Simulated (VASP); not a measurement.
Input of a VASP 6.6.1 run:

Contents of INCAR:

```
SYSTEM = CrGe4Mo
PREC = Accurate
ENCUT = 600
EDIFF = 1E-7
ISMEAR = 0
SIGMA = 0.1
LREAL = .False.
LASPH = .True.
NELM = 100
ALGO = Fast
ISIF = 3
LWAVE = .False.
LCHARG = .False.
GGA = PE
IBRION = 2
NSW = 100
EDIFFG = -0.01
```

KPOINTS

```
Automatic mesh
0
Gamma
  12 12 6
  0 0 0
```

The input POSCAR:

```
CrGe4Mo
1.0
    3.2877205656      0.0000000000      0.0000000000
    0.0000000000      3.2877205656      0.0000000000
    0.0000000000      0.0000000000      8.1839770565
Cr Ge Mo
1 4 1
Direct
    0.0000000000      0.0000000000      0.0000000000
    0.0000000000      0.0000000000      0.6660978681
    0.5000000000      0.5000000000      0.1564224988
    0.0000000000      0.0000000000      0.3339021319
    0.5000000000      0.5000000000      0.8435775012
    0.5000000000      0.5000000000      0.5000000000
```

Potentials or basis: VASP PAW PBE potentials, release 64 (Cr_pv, Ge_d, Mo_sv).

The run is started by

```console
$ cat potpaw_PBE.64/Cr_pv/POTCAR potpaw_PBE.64/Ge_d/POTCAR potpaw_PBE.64/Mo_sv/POTCAR > POTCAR
$ mpirun -np 1 vasp_std > vasp.out
```

Estimate the band gap on the k mesh.

zero (bands 41 and 42 overlap by 0.75 eV).

Predict the space group after relaxing (to 0.1 Å).

P4/mmm (No. 123).

What does it give for the relaxed volume?

14.77 Å³/atom.

Forces on the atoms (eV/Å):
```
Cr   0.000  0.000  0.000
Ge   0.000  0.000  0.009
Ge   0.000  0.000 -0.003
Ge   0.000  0.000 -0.009
Ge   0.000  0.000  0.003
Mo   0.000  0.000  0.000
```

Caveat: the run has no spin polarisation. Spin polarisation is off, so any magnetic state and its effect on volume and gap are missing.

The PBE cell relaxation behind this (6 atoms in its input) took 21 min (wall time) on one MPI rank of virtual AMD Turin. The host was shared with other jobs, which can slow a run.
